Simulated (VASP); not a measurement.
Set up this calculation in VASP 6.6.1, as the native input.

| Item | Value |
| --- | --- |
| Task | single point |
| Functional | HSE06 |
| Potentials or basis | VASP PAW PBE potentials, release 64 (S, Pb_d, Ca_sv) |
| Cutoff | 400 eV |
| k mesh | 1 × 1 × 1, shifted |
| Occupations | fermi-dirac, width 0.05 eV |
| Spin | no spin polarisation |
| Dipole correction | no |
| Grid for exact exchange (PRECFOCK) | Fast |
| Further INCAR settings | LREAL = Auto; ALGO = Normal; EDIFF = 1e-06; NBANDS = 318; ISYM = -1 |
| Share of exact exchange | 0.25 |
| Screening parameter | 0.2079 1/Å |

Crystal: Ca5Pb3S8.

```
S Pb Ca
1.0
    11.49864    0.00000    0.00000
     0.00000   11.49864    0.00000
     0.00000    0.00000   11.49864
S Pb Ca
32 12 20
Direct
  0.24992 0.99438 0.00042
  0.24944 0.99975 0.49861
  0.25677 0.50860 0.00036
  0.24316 0.50172 0.49973
  0.74960 0.99139 0.00949
  0.75055 0.99988 0.49581
  0.74425 0.50643 0.00792
  0.75492 0.50111 0.49446
  0.99998 0.25067 0.00019
  0.99984 0.25010 0.49826
  0.99934 0.74978 0.00829
  0.99994 0.75096 0.49529
  0.50006 0.25682 0.00121
  0.50035 0.24601 0.49908
  0.49951 0.74508 0.00715
  0.49975 0.75717 0.49403
  0.99906 0.00050 0.25511
  0.00674 0.00704 0.74079
  0.99339 0.49923 0.25490
  0.00003 0.49225 0.74225
  0.49944 0.00101 0.25458
  0.49336 0.00662 0.74186
  0.50595 0.49903 0.24688
  0.50036 0.49182 0.75846
  0.24979 0.24301 0.25592
  0.25061 0.24536 0.74291
  0.24928 0.75615 0.25020
  0.25004 0.75846 0.74932
  0.74948 0.24899 0.25478
  0.74984 0.24987 0.74181
  0.74945 0.75047 0.25189
  0.75001 0.75066 0.74989
  0.99974 0.99901 0.00245
  0.99919 0.50130 0.00148
  0.49969 0.99845 0.00241
  0.50091 0.49915 0.49937
  0.25088 0.25039 0.99997
  0.74904 0.25086 0.00252
  0.24957 0.50170 0.25065
  0.24996 0.49906 0.74961
  0.75032 0.00108 0.74720
  0.75009 0.49874 0.74952
  0.00089 0.75182 0.74753
  0.49909 0.75163 0.75006
  0.00106 0.00139 0.49841
  0.99913 0.49943 0.49895
  0.49885 0.00124 0.49871
  0.50049 0.50117 0.00197
  0.24914 0.24889 0.49936
  0.25015 0.75107 0.00120
  0.24960 0.75284 0.49894
  0.75080 0.24991 0.49835
  0.74921 0.74927 0.00330
  0.74997 0.75091 0.49847
  0.24945 0.99962 0.25159
  0.25004 0.00182 0.74762
  0.74949 0.99877 0.25208
  0.74967 0.50078 0.25105
  0.99954 0.24947 0.25168
  0.00081 0.24947 0.74683
  0.99861 0.75055 0.25172
  0.49982 0.24960 0.25107
  0.49982 0.24947 0.74890
  0.50029 0.75075 0.25072
```

These files were run (other wordings do the same):

POSCAR

```
Ca5Pb3S8
1.0
   11.4986440000      0.0000000000      0.0000000000
    0.0000000000     11.4986440000      0.0000000000
    0.0000000000      0.0000000000     11.4986440000
S Pb Ca
32 12 20
Direct
    0.2499210000      0.9943850000      0.0004210000
    0.2494400000      0.9997460000      0.4986140000
    0.2567670000      0.5085990000      0.0003650000
    0.2431630000      0.5017200000      0.4997340000
    0.7495960000      0.9913890000      0.0094850000
    0.7505550000      0.9998830000      0.4958060000
    0.7442520000      0.5064280000      0.0079150000
    0.7549220000      0.5011100000      0.4944610000
    0.9999830000      0.2506660000      0.0001910000
    0.9998450000      0.2501010000      0.4982640000
    0.9993390000      0.7497830000      0.0082870000
    0.9999360000      0.7509600000      0.4952870000
    0.5000620000      0.2568180000      0.0012080000
    0.5003550000      0.2460060000      0.4990770000
    0.4995140000      0.7450790000      0.0071520000
    0.4997510000      0.7571730000      0.4940310000
    0.9990630000      0.0005000000      0.2551090000
    0.0067440000      0.0070400000      0.7407860000
    0.9933890000      0.4992260000      0.2549000000
    0.0000260000      0.4922520000      0.7422450000
    0.4994400000      0.0010100000      0.2545760000
    0.4933620000      0.0066250000      0.7418630000
    0.5059530000      0.4990310000      0.2468830000
    0.5003600000      0.4918240000      0.7584590000
    0.2497930000      0.2430100000      0.2559170000
    0.2506050000      0.2453600000      0.7429150000
    0.2492840000      0.7561520000      0.2501970000
    0.2500370000      0.7584560000      0.7493200000
    0.7494800000      0.2489930000      0.2547770000
    0.7498430000      0.2498730000      0.7418100000
    0.7494460000      0.7504740000      0.2518950000
    0.7500140000      0.7506610000      0.7498860000
    0.9997380000      0.9990070000      0.0024450000
    0.9991920000      0.5012980000      0.0014810000
    0.4996910000      0.9984480000      0.0024130000
    0.5009110000      0.4991480000      0.4993680000
    0.2508820000      0.2503880000      0.9999660000
    0.7490390000      0.2508590000      0.0025250000
    0.2495720000      0.5016960000      0.2506500000
    0.2499610000      0.4990600000      0.7496080000
    0.7503220000      0.0010800000      0.7471990000
    0.7500910000      0.4987410000      0.7495200000
    0.0008920000      0.7518170000      0.7475350000
    0.4990880000      0.7516340000      0.7500570000
    0.0010600000      0.0013910000      0.4984090000
    0.9991350000      0.4994330000      0.4989540000
    0.4988480000      0.0012390000      0.4987140000
    0.5004910000      0.5011680000      0.0019720000
    0.2491400000      0.2488930000      0.4993560000
    0.2501540000      0.7510740000      0.0011960000
    0.2495960000      0.7528350000      0.4989420000
    0.7508010000      0.2499100000      0.4983550000
    0.7492090000      0.7492700000      0.0032990000
    0.7499700000      0.7509140000      0.4984740000
    0.2494540000      0.9996230000      0.2515920000
    0.2500420000      0.0018240000      0.7476190000
    0.7494860000      0.9987740000      0.2520800000
    0.7496680000      0.5007830000      0.2510460000
    0.9995420000      0.2494740000      0.2516830000
    0.0008050000      0.2494670000      0.7468320000
    0.9986060000      0.7505470000      0.2517200000
    0.4998150000      0.2496000000      0.2510680000
    0.4998150000      0.2494710000      0.7489040000
    0.5002890000      0.7507510000      0.2507170000
```

INCAR.step1

```
ALGO     = Normal         # electronic algorithm
EDIFF    = 1E-5           # SCF threshold, eV
ENCUT    = 400            # plane-wave cutoff, eV
GGA      = PE             # functional
GGA_COMPAT= F            
ISIF     = 2              # what is computed and relaxed
ISMEAR   = -1             # smearing method
ISYM     = -1           
KPAR     = 1            
LASPH    = T              # aspherical terms in the spheres
LCHARG   = F              # write CHGCAR
LREAL    = Auto         
LWAVE    = T              # write WAVECAR
NBANDS   = 318            # bands
NELM     = 120            # most SCF steps
PREC     = Accurate       # precision mode
SIGMA    = 0.05           # smearing width, eV
```

INCAR.step2

```
ALGO     = Normal         # electronic algorithm
EDIFF    = 1E-6           # SCF threshold, eV
ENCUT    = 400            # plane-wave cutoff, eV
GGA      = PE             # functional
GGA_COMPAT= F            
HFSCREEN = 0.2079         # screening, 1/A
ISIF     = 2              # what is computed and relaxed
ISMEAR   = -1             # smearing method
ISTART   = 1            
ISYM     = -1           
KPAR     = 1            
LASPH    = T              # aspherical terms in the spheres
LCHARG   = F              # write CHGCAR
LHFCALC  = T              # exact exchange
LREAL    = Auto         
LWAVE    = F              # write WAVECAR
NBANDS   = 318            # bands
NELM     = 120            # most SCF steps
PREC     = Accurate       # precision mode
PRECFOCK = Fast         
SIGMA    = 0.05           # smearing width, eV
```

KPOINTS

```
explicit points
1
Reciprocal
  0.25000000   0.25000000   0.25000000 1
```

Potentials or basis: VASP PAW PBE potentials, release 64 (S, Pb_d, Ca_sv).

Run with:

```console
$ cat potpaw_PBE.64/S/POTCAR potpaw_PBE.64/Pb_d/POTCAR potpaw_PBE.64/Ca_sv/POTCAR > POTCAR
$ cp INCAR.step1 INCAR
$ mpirun -np 4 vasp_std > vasp.out
$ cp INCAR.step2 INCAR
$ mpirun -np 4 vasp_std > vasp.out
```

It gave:

- Pressure: 2.0 GPa
- Largest force: 0.054 eV/Å
- Band gap on the k mesh: 3.31 eV

Caveat: the PAW data sets were made with another functional, which shifts forces and pressure a little; spin-orbit coupling is left out, which moves the levels of the heavy elements; a shifted mesh leaves out Γ, where band edges can lie.

Wall time 27 min on 4 MPI ranks on Intel(R) Xeon(R) 6975P-C (Granite Rapids), with other jobs on the host, peak memory 0.9 GiB a rank.
